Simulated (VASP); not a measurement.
# InSe2 in VASP: a series of runs

Runs on InSe2. Level: PBE. Tasks: single point.

Program: VASP 6.6.1. These are calculated values, not measurements. Logs are shortened: lines on timing, memory, paths and dates and some standing lists are left out, and cuts for length are marked.

## 1. The cell of the first run

Symmetry: P4mm, No. 99, tetragonal system. Conventional cell: a = 3.895 Å, b = 3.895 Å, c = 9.626 Å, α = 90.00°, β = 90.00°, γ = 90.00°. In (site symmetry 4mm) has 9 Se at 2.84 to 3.43 Å within 3.7 Å. In (site symmetry 4mm) has 9 Se at 2.84 to 3.42 Å within 3.7 Å. Within 3.6 Å of Se (site symmetry 2mm) lie 4 Se at 2.75 Å and 4 In at 3.42 to 3.43 Å. Se (site symmetry 4mm) has 5 In at 2.84 to 3.28 Å and 12 Se at 3.77 to 4.03 Å within 4.1 Å. Se (site symmetry 4mm) has 5 In at 2.84 to 3.29 Å and 12 Se at 3.77 to 4.03 Å within 4.1 Å.

## 2. Single point, PBE

File INCAR:

```
ALGO = Normal
EDIFF = 1E-6
ENCUT = 500
GGA = PE
GGA_COMPAT = False
ISIF = 2
ISMEAR = 0
LASPH = True
LCHARG = True
LELF = True
LREAL = False
LVHAR = True
LWAVE = False
NBANDS = 34
NELM = 120
PREC = Accurate
SIGMA = 0.1
```

File KPOINTS:

```
k-points
0
Gamma
  7 7 3
```

File POSCAR:

```
InSe2
1.0
    3.8948930000      0.0000000000      0.0000000000
    0.0000000000      3.8948930000      0.0000000000
    0.0000000000      0.0000000000      9.6262310000
In Se
2 4
Direct
    0.5000000000      0.0000000000      0.2935320000
    0.0000000000      0.5000000000      0.7075068282
    0.5000000000      0.5000000000      0.0000000000
    0.0000000000      0.0000000000      0.0000000000
    0.5000000000      0.0000000000      0.6337880000
    0.0000000000      0.5000000000      0.3662120000
```

Potentials or basis: VASP PAW PBE potentials, release 64 (In_d, Se).

On the command line:

```bash
cat potpaw_PBE.64/In_d/POTCAR potpaw_PBE.64/Se/POTCAR > POTCAR
mpirun -np 1 vasp_std > vasp.out
```

OUTCAR:

```text
EDIFF = 1E-6
   ENCUT = 500
   GGA = PE
   ISIF = 2
   ISMEAR = 0
   LASPH = True
   LREAL = False
   NELM = 120
   PREC = Accurate

 ion  position               nearest neighbor table
   1  0.500  0.000  0.294-   6 2.84   6 2.84   6 2.84   6 2.84   5 3.28
   2  0.000  0.500  0.708-   5 2.84   5 2.84   5 2.84   5 2.84   6 3.29
   3  0.500  0.500  0.000-   4 2.75   4 2.75   4 2.75   4 2.75
   4  0.000  0.000  0.000-   3 2.75   3 2.75   3 2.75   3 2.75
   5  0.500  0.000  0.634-   2 2.84   2 2.84   2 2.84   2 2.84   1 3.28
   6  0.000  0.500  0.366-   1 2.84   1 2.84   1 2.84   1 2.84   2 3.29

  LATTYP: Found a simple tetragonal cell.
 ALAT       =     3.8948930000
 C/A-ratio  =     2.4715007575

  Lattice vectors:

 A1 = (   3.8948930000,   0.0000000000,   0.0000000000)
 A2 = (   0.0000000000,   3.8948930000,   0.0000000000)
 A3 = (   0.0000000000,   0.0000000000,   9.6262310000)

Analysis of symmetry for initial positions (statically):
=====================================================================
 Subroutine PRICEL returns:
 Original cell was already a primitive cell.

 Routine SETGRP: Setting up the symmetry group for a
 simple tetragonal supercell.

 Subroutine GETGRP returns: Found  8 space group operations
 (whereof  4 operations were pure point group operations)
 out of a pool of 16 trial point group operations.

The static configuration has the point symmetry C_2v.
 The point group associated with its full space group is C_4v.

Analysis of symmetry for dynamics (positions and initial velocities):
=====================================================================
 Subroutine PRICEL returns:
 Original cell was already a primitive cell.

 Routine SETGRP: Setting up the symmetry group for a
 simple tetragonal supercell.

 Subroutine GETGRP returns: Found  8 space group operations
 (whereof  4 operations were pure point group operations)
 out of a pool of 16 trial point group operations.

The dynamic configuration has the point symmetry C_2v.
 The point group associated with its full space group is C_4v.

 Subroutine INISYM returns: Found  8 space group operations
 (whereof  4 operations are pure point group operations),
 and found     1 'primitive' translations

[... 96 lines left out ...]
   NELM   =    120;   NELMIN=  2; NELMDL= -5     # of ELM steps
   EDIFF  = 0.1E-05   stopping-criterion for ELM
   LREAL  =      F    real-space projection
   EDIFFG = 0.1E-04   stopping-criterion for IOM
   NSW    =      0    number of steps for IOM
   IBRION =     -1    ionic relax: 0-MD 1-quasi-New 2-CG
   NFREE  =      0    steps in history (QN), initial steepest desc. (CG)
   ISIF   =      2    stress and relaxation
   ISYM   =      2    0-nonsym 1-usesym 2-fastsym
   POTIM  = 0.5000    time-step for ionic-motion
   TEBEG  =    0.0;   TEEND  =   0.0 temperature during run
   PSTRESS=    0.0 pullay stress
   NELECT =      50.0000    total number of electrons
   NUPDOWN=      -1.0000    fix difference up-down
   EMIN   =  10.00;   EMAX   =-10.00  energy-range for DOS
   EFERMI =   0.00;   METHOD = LEGACY
   ISMEAR =     0;   SIGMA  =   0.10  broadening in eV -4-tet -1-fermi 0-gaus
   EFERMI_NEDOS =   21; number of points for ismear=-14 and -15
   IALGO  =     38    algorithm
   IMIX   =      4    mixing-type and parameters
     AMIX     =   0.40;   BMIX     =  1.00
     AMIX_MAG =   1.60;   BMIX_MAG =  1.00
  volume/ion in A,a.u.               =      24.34       164.25
  Fermi-wavevector in a.u.,A,eV,Ry     =   1.145291  2.164286 17.846635  1.311691
  Thomas-Fermi vector in A             =   2.281980
   LORBIT       =      0    0 simple, 1 ext, 2 COOP (PROOUT), +10 PAW based schemes
   GGA     = PE    functional components
   LHFCALC =     F    Hartree Fock is set to
   AEXX    =    0.0000 exact exchange contribution
   IVDW    =     0    specifies the selected vdW correction
   LEPSILON=     F    determine dielectric tensor
   LRPA    =     F    only Hartree local field effects (RPA)
 non-spin polarized calculation
 Gauss-broadening in eV      SIGMA  =   0.10
  energy-cutoff  :      500.00
  volume of cell :      146.03
 maximum number of plane-waves:      3729
   NGX = 15   NGY = 15   NGZ = 35

 number of electron      49.9999993 magnetization

 Free energy of the ion-electron system (eV)
  ---------------------------------------------------
  ext. energy  EPLUGINS =         0.00000000
  ---------------------------------------------------
  free energy    TOTEN  =       -20.29539463 eV

  energy without entropy =      -20.28320055  energy(sigma->0) =      -20.28929759

 E-fermi :   4.9848     XC(G=0):  -9.8760

 val. band max:        4.9264304842   @ k =   0.1429   0.0000   0.3333
 cond. band min:       4.9958410534   @ k =   0.2857   0.2857   0.3333
 fundamental gap:      0.0694105692
 Fermi energy:         4.9847549424

 k-point     1 :       0.0000    0.0000    0.0000
  band No.  band energies     occupation
      1     -10.1122      2.00000
      2      -9.5926      2.00000
      3      -9.5304      2.00000
      4      -9.3940      2.00000
      5      -9.3895      2.00000
      6      -9.3643      2.00000
[... 729 lines left out ...]
     33      10.7653      0.00000
     34      11.1127      0.00000

------------------------ aborting loop because EDIFF is reached ----------------------------------------

  FORCE on cell =-STRESS in cart. coord.  units (eV):
  Direction    XX          YY          ZZ          XY          YZ          ZX
  --------------------------------------------------------------------------------------
  -------------------------------------------------------------------------------------
  Total       -0.4837829     -0.4837829      0.6015465      0.0000000      0.0000000      0.0000000
  in kB       -5.3077901     -5.3077901      6.5998257      0.0000000      0.0000000      0.0000000
  external PRESSURE =      -1.3385849 kB  Pullay stress =       0.0000000 kB

 VOLUME and BASIS-vectors are now :
 -----------------------------------------------------------------------------
  energy-cutoff  :      500.00
  volume of cell :      146.03
      direct lattice vectors                 reciprocal lattice vectors
     3.894893000  0.000000000  0.000000000     0.256746463  0.000000000  0.000000000
     0.000000000  3.894893000  0.000000000     0.000000000  0.256746463  0.000000000
     0.000000000  0.000000000  9.626231000     0.000000000  0.000000000  0.103882818

 POSITION                                       TOTAL-FORCE (eV/Angst)
 -----------------------------------------------------------------------------------
      1.94745      0.00000      2.82561         0.000000      0.000000      0.090726
      0.00000      1.94745      6.81062         0.000000      0.000000     -0.094542
      1.94745      1.94745      0.00000         0.000000      0.000000      0.000052
      0.00000      0.00000      0.00000         0.000000      0.000000      0.000052
      1.94745      0.00000      6.10099         0.000000      0.000000      0.048832
      0.00000      1.94745      3.52524         0.000000      0.000000     -0.045120
 -----------------------------------------------------------------------------------
    total drift:                                0.000000      0.000000      0.000595

  FREE ENERGIE OF THE ION-ELECTRON SYSTEM (eV)
  ---------------------------------------------------
  free  energy   TOTEN  =       -20.2953946302 eV

  energy  without entropy=      -20.2832005530  energy(sigma->0) =      -20.28929759
```

OSZICAR:

```text
N       E                     dE             d eps       ncg     rms          rms(c)
DAV:   1     0.444189233036E+03    0.44419E+03   -0.21604E+04  1360   0.155E+03
DAV:   2     0.397274233603E+02   -0.40446E+03   -0.38797E+03  1376   0.385E+02
DAV:   3    -0.178301006279E+02   -0.57558E+02   -0.54887E+02  1774   0.149E+02
DAV:   4    -0.207640082073E+02   -0.29339E+01   -0.28992E+01  1616   0.325E+01
DAV:   5    -0.208631046411E+02   -0.99096E-01   -0.98938E-01  1882   0.656E+00    0.711E+00
DAV:   6    -0.203299276953E+02    0.53318E+00   -0.71129E-01  1922   0.135E+01    0.427E+00
DAV:   7    -0.202977875895E+02    0.32140E-01   -0.43989E-01  1874   0.501E+00    0.162E+00
DAV:   8    -0.202961150772E+02    0.16725E-02   -0.55397E-02  1624   0.172E+00    0.620E-01
DAV:   9    -0.202952807284E+02    0.83435E-03   -0.74238E-03  2018   0.908E-01    0.208E-01
DAV:  10    -0.202953612618E+02   -0.80533E-04   -0.15976E-03  1938   0.409E-01    0.734E-02
DAV:  11    -0.202953849032E+02   -0.23641E-04   -0.84886E-05  1742   0.598E-02    0.440E-02
DAV:  12    -0.202953955473E+02   -0.10644E-04   -0.33481E-05  1624   0.672E-02    0.149E-02
DAV:  13    -0.202953946302E+02    0.91702E-06   -0.39428E-06  1488   0.168E-02
   1 F= -.20295395E+02 E0= -.20289298E+02  d E =-.121941E-01
```

Wall time 80 s (1 thread of Intel Xeon (Emerald Rapids), shared host); peak memory 0.26 GiB.

Results:

```
Free energy            : -20.2954 eV
Pressure               : -0.1 GPa
Largest force          : 0.095 eV/Å
Band gap on the k mesh : zero (bands 25 and 26 overlap by 1.41 eV)
```

Forces on the atoms (eV/Å):
```
In   0.000  0.000  0.091
In   0.000  0.000 -0.095
Se   0.000  0.000  0.000
Se   0.000  0.000  0.000
Se   0.000  0.000  0.049
Se   0.000  0.000 -0.045
```

Caveat: spin-orbit coupling is left out, which moves the levels of the heavy elements.

## 3. Single point, PBE

File INCAR:

```
  PREC = Accurate
  ENCUT = 500
  EDIFF = 1E-6
  ISMEAR = 0
  SIGMA = 0.1
  LREAL = False
  LASPH = True
  NELM = 120
  ALGO = Normal
  ISIF = 2
  LWAVE = False
  LCHARG = False
  GGA = PE
  NBANDS = 34
  GGA_COMPAT = False
```

File KPOINTS:

```
regular mesh
0
Gamma
  7 7 3
```

POSCAR, as its differences from that of step 2:

```diff
@@ -9,3 +9,3 @@
     0.5000000000      0.0000000000      0.2935320000
-    0.0000000000      0.5000000000      0.7075068282
+    0.0000000000      0.5000000000      0.7064680000
     0.5000000000      0.5000000000      0.0000000000
```

Potentials or basis: VASP PAW PBE potentials, release 64 (In_d, Se).

On the command line:

```bash
cat potpaw_PBE.64/In_d/POTCAR potpaw_PBE.64/Se/POTCAR > POTCAR
mpirun -np 1 vasp_std > vasp.out
```

OUTCAR:

```text
PREC = Accurate
   ENCUT = 500
   EDIFF = 1E-6
   ISMEAR = 0
   LREAL = False
   LASPH = True
   NELM = 120
   ISIF = 2
   GGA = PE

 ion  position               nearest neighbor table
   1  0.500  0.000  0.294-   6 2.84   6 2.84   6 2.84   6 2.84   5 3.28
   2  0.000  0.500  0.706-   5 2.84   5 2.84   5 2.84   5 2.84   6 3.28
   3  0.500  0.500  0.000-   4 2.75   4 2.75   4 2.75   4 2.75
   4  0.000  0.000  0.000-   3 2.75   3 2.75   3 2.75   3 2.75
   5  0.500  0.000  0.634-   2 2.84   2 2.84   2 2.84   2 2.84   1 3.28
   6  0.000  0.500  0.366-   1 2.84   1 2.84   1 2.84   1 2.84   2 3.28

  LATTYP: Found a simple tetragonal cell.
 ALAT       =     3.8948930000
 C/A-ratio  =     2.4715007575

  Lattice vectors:

 A1 = (   3.8948930000,   0.0000000000,   0.0000000000)
 A2 = (   0.0000000000,   3.8948930000,   0.0000000000)
 A3 = (   0.0000000000,   0.0000000000,   9.6262310000)

Analysis of symmetry for initial positions (statically):
=====================================================================
 Subroutine PRICEL returns:
 Original cell was already a primitive cell.

 Routine SETGRP: Setting up the symmetry group for a
 simple tetragonal supercell.

 Subroutine GETGRP returns: Found 16 space group operations
 (whereof  8 operations were pure point group operations)
 out of a pool of 16 trial point group operations.

The static configuration has the point symmetry D_2d.
 The point group associated with its full space group is D_4h.

Analysis of symmetry for dynamics (positions and initial velocities):
=====================================================================
 Subroutine PRICEL returns:
 Original cell was already a primitive cell.

 Routine SETGRP: Setting up the symmetry group for a
 simple tetragonal supercell.

 Subroutine GETGRP returns: Found 16 space group operations
 (whereof  8 operations were pure point group operations)
[... 126 lines left out ...]
     AMIX_MAG =   1.60;   BMIX_MAG =  1.00
  volume/ion in A,a.u.               =      24.34       164.25
  Fermi-wavevector in a.u.,A,eV,Ry     =   1.145291  2.164286 17.846635  1.311691
  Thomas-Fermi vector in A             =   2.281980
   LORBIT       =      0    0 simple, 1 ext, 2 COOP (PROOUT), +10 PAW based schemes
   GGA     = PE    functional components
   LHFCALC =     F    Hartree Fock is set to
   AEXX    =    0.0000 exact exchange contribution
   IVDW    =     0    specifies the selected vdW correction
   LEPSILON=     F    determine dielectric tensor
   LRPA    =     F    only Hartree local field effects (RPA)
 non-spin polarized calculation
 Gauss-broadening in eV      SIGMA  =   0.10
  energy-cutoff  :      500.00
  volume of cell :      146.03
 maximum number of plane-waves:      3729
   NGX = 15   NGY = 15   NGZ = 35

 number of electron      49.9999993 magnetization

 Free energy of the ion-electron system (eV)
  ---------------------------------------------------
  ext. energy  EPLUGINS =         0.00000000
  ---------------------------------------------------
  free energy    TOTEN  =       -20.29629950 eV

  energy without entropy =      -20.28372724  energy(sigma->0) =      -20.29001337

 E-fermi :   4.9876     XC(G=0):  -9.8757

 val. band max:        4.9317621902   @ k =   0.1429   0.0000   0.3333
 cond. band min:       4.9948792592   @ k =   0.2857   0.2857   0.3333
 fundamental gap:      0.0631170691
 Fermi energy:         4.9875548390

 k-point     1 :       0.0000    0.0000    0.0000
  band No.  band energies     occupation
      1     -10.1065      2.00000
      2      -9.5946      2.00000
      3      -9.5321      2.00000
      4      -9.3933      2.00000
      5      -9.3901      2.00000
      6      -9.3637      2.00000
[... 729 lines left out ...]
     33      10.7721      0.00000
     34      11.1207      0.00000

------------------------ aborting loop because EDIFF is reached ----------------------------------------

  FORCE on cell =-STRESS in cart. coord.  units (eV):
  Direction    XX          YY          ZZ          XY          YZ          ZX
  --------------------------------------------------------------------------------------
  -------------------------------------------------------------------------------------
  Total       -0.4483079     -0.4483079      0.5918984      0.0000000      0.0000000      0.0000000
  in kB       -4.9185792     -4.9185792      6.4939724      0.0000000      0.0000000      0.0000000
  external PRESSURE =      -1.1143953 kB  Pullay stress =       0.0000000 kB

 VOLUME and BASIS-vectors are now :
 -----------------------------------------------------------------------------
  energy-cutoff  :      500.00
  volume of cell :      146.03
      direct lattice vectors                 reciprocal lattice vectors
     3.894893000  0.000000000  0.000000000     0.256746463  0.000000000  0.000000000
     0.000000000  3.894893000  0.000000000     0.000000000  0.256746463  0.000000000
     0.000000000  0.000000000  9.626231000     0.000000000  0.000000000  0.103882818

 POSITION                                       TOTAL-FORCE (eV/Angst)
 -----------------------------------------------------------------------------------
      1.94745      0.00000      2.82561        -0.000000      0.000000      0.086483
      0.00000      1.94745      6.80062         0.000000      0.000000     -0.086483
      1.94745      1.94745      0.00000        -0.000000     -0.000000      0.000000
      0.00000      0.00000      0.00000        -0.000000      0.000000      0.000000
      1.94745      0.00000      6.10099        -0.000000      0.000000      0.042806
      0.00000      1.94745      3.52524        -0.000000     -0.000000     -0.042806
 -----------------------------------------------------------------------------------
    total drift:                                0.000000      0.000000      0.000000

  FREE ENERGIE OF THE ION-ELECTRON SYSTEM (eV)
  ---------------------------------------------------
  free  energy   TOTEN  =       -20.2962995020 eV

  energy  without entropy=      -20.2837272396  energy(sigma->0) =      -20.29001337
```

OSZICAR:

```text
N       E                     dE             d eps       ncg     rms          rms(c)
DAV:   1     0.444127856661E+03    0.44413E+03   -0.21604E+04  1360   0.155E+03
DAV:   2     0.392419148219E+02   -0.40489E+03   -0.38821E+03  1384   0.385E+02
DAV:   3    -0.179331858701E+02   -0.57175E+02   -0.54520E+02  1774   0.149E+02
DAV:   4    -0.207682700406E+02   -0.28351E+01   -0.28017E+01  1624   0.322E+01
DAV:   5    -0.208629993061E+02   -0.94729E-01   -0.94562E-01  1910   0.641E+00    0.711E+00
DAV:   6    -0.203310546639E+02    0.53194E+00   -0.70846E-01  1916   0.134E+01    0.428E+00
DAV:   7    -0.202990536549E+02    0.32001E-01   -0.43673E-01  1854   0.502E+00    0.161E+00
DAV:   8    -0.202971264283E+02    0.19272E-02   -0.55705E-02  1612   0.173E+00    0.623E-01
DAV:   9    -0.202961785058E+02    0.94792E-03   -0.76554E-03  2008   0.932E-01    0.208E-01
DAV:  10    -0.202962655027E+02   -0.86997E-04   -0.17273E-03  1932   0.420E-01    0.758E-02
DAV:  11    -0.202962889330E+02   -0.23430E-04   -0.91727E-05  1710   0.593E-02    0.484E-02
DAV:  12    -0.202963004853E+02   -0.11552E-04   -0.35846E-05  1648   0.705E-02    0.160E-02
DAV:  13    -0.202962995020E+02    0.98333E-06   -0.44483E-06  1524   0.156E-02
   1 F= -.20296300E+02 E0= -.20290013E+02  d E =-.125723E-01
```

stdout:

```text
POSCAR found type information on POSCAR InSe
 POSCAR found :  2 types and       6 ions
 scaLAPACK will be used
 LDA part: xc-table for (Slater+PW92), standard interpolation
 POSCAR, INCAR and KPOINTS ok, starting setup
 FFT: planning ... GRIDC
 FFT: planning ... GRID_SOFT
 FFT: planning ... GRID
 WAVECAR not read
 entering main loop
```

Wall time 70 s (1 thread of Intel Xeon (Emerald Rapids), shared host); peak memory 0.26 GiB.

Results:

```yaml
Free_energy: -20.2963 eV
Pressure: -0.1 GPa
Largest_force: 0.086 eV/Å
Band_gap_on_the_k_mesh: zero (bands 25 and 26 overlap by 1.42 eV)
```

Forces on the atoms (eV/Å):
```
In   0.000  0.000  0.086
In   0.000  0.000 -0.086
Se   0.000  0.000  0.000
Se   0.000  0.000  0.000
Se   0.000  0.000  0.043
Se   0.000  0.000 -0.043
```

Caveat: spin-orbit coupling is left out, which moves the levels of the heavy elements.

The gap in the log of VASP goes by the Fermi energy; the results here count the filled bands.